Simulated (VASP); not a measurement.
Here is a VASP 6.6.1 calculation.

INCAR

```
SYSTEM = C
PREC = Accurate ; ENCUT = 600
EDIFF = 1E-7 ; ISMEAR = 0
SIGMA = 0.02 ; LREAL = .False.
LASPH = .True. ; NELM = 120
ALGO = Normal ; ISIF = 3
LWAVE = .False. ; LCHARG = .False.
GGA = PE ; IVDW = 12
IBRION = 2 ; NSW = 70
EDIFFG = -0.004 ; PSTRESS = 9.6
GGA_COMPAT = .False. ; NELMIN = 4
```

Contents of KPOINTS:

```
Automatic mesh
0
Gamma
  18 18 18
  0 0 0
```

File POSCAR:

```
C
1.0
    0.0000000000      1.7752584796      1.7752584796
    1.7752584796      0.0000000000      1.7752584796
    1.7752584796      1.7752584796      0.0000000000
C
2
Direct
    0.0000000000      0.0000000000      0.0000000000
    0.2500000000      0.2500000000      0.2500000000
```

Potentials or basis: VASP PAW PBE potentials, release 64 (C).

Command:

```console
$ cat potpaw_PBE.64/C/POTCAR > POTCAR
$ mpirun -np 1 vasp_std > vasp.out
```

(1) What does it give for the relaxed volume?

(2) Estimate the relaxed cell.

(3) Estimate the space group after relaxing (to 0.1 Å).

Answers

(1) 5.61 Å³/atom.

(2) a = 2.513 Å, b = 2.513 Å, c = 2.513 Å, α = 60.00°, β = 60.00°, γ = 60.00°.

(3) Fd-3m (No. 227).

Caveat: the cell is relaxed towards a set pressure, so the run minimises the enthalpy, not the energy.

Run time: the PBE+D3(BJ) cell relaxation behind this (2 atoms in its input) took 24 s of wall time on one MPI rank of Intel Xeon 8481C. The host was shared with other jobs.
